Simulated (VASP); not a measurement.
Input of a VASP 6.6.1 run:

Contents of INCAR:

```
ALGO     = Normal         # electronic algorithm
EDIFF    = 1E-6           # SCF threshold, eV
ENCUT    = 600            # plane-wave cutoff, eV
GGA      = PE             # functional
GGA_COMPAT= False        
ISIF     = 2              # what is computed and relaxed
ISMEAR   = 0              # smearing method
LASPH    = True           # aspherical terms in the spheres
LCHARG   = True           # write CHGCAR
LELF     = True           # ELF
LREAL    = False          # projectors in reciprocal space
LVHAR    = True         
LWAVE    = False          # write WAVECAR
NBANDS   = 48             # bands
NELM     = 120            # most SCF steps
PREC     = Accurate       # precision mode
SIGMA    = 0.1            # smearing width, eV
```

KPOINTS

```
k-points
0
Gamma
  8 6 6
```

The input POSCAR:

```
BiC
1.0
    0.0000000000      0.0000000000      3.2761710822
    7.0732692552      0.0000000001      0.0000000000
   -3.5366346277      6.1256308628      0.0000000000
Bi C
4 4
Direct
    1.0000000000      0.5000000000      0.5000000000
    0.0000000000      0.5000000000      1.0000000000
    1.0000000000      0.0000000000      0.5000000000
    0.0000000000      0.0000000000      0.0000000000
    0.5000000000      0.3333333333      0.1666666667
    0.5000000000      0.3333333333      0.6666666667
    0.5000000000      0.8333333333      0.1666666667
    0.5000000000      0.8333333333      0.6666666667
```

Potentials or basis: VASP PAW PBE potentials, release 64 (Bi_d, C).

Command:

```bash
$ cat potpaw_PBE.64/Bi_d/POTCAR potpaw_PBE.64/C/POTCAR > POTCAR
$ mpirun -np 1 vasp_std > vasp.out
```

Question: Predict the band gap on the k mesh.

Answer: Zero (bands 38 and 39 overlap by 1.83 eV).

Question: Predict the pressure.

Answer: 0.1 GPa.

Stress tensor (GPa, compression positive):
```
 0.26  0.00  0.00
 0.00  0.26  0.00
 0.00  0.00 -0.15
```

Caveat: spin-orbit coupling is left out, which moves the levels of the heavy elements.

The PBE single point behind this (8 atoms in its input) took 8.6 min (wall time) on one MPI rank of Intel Xeon 8259CL. The host was shared with other jobs.
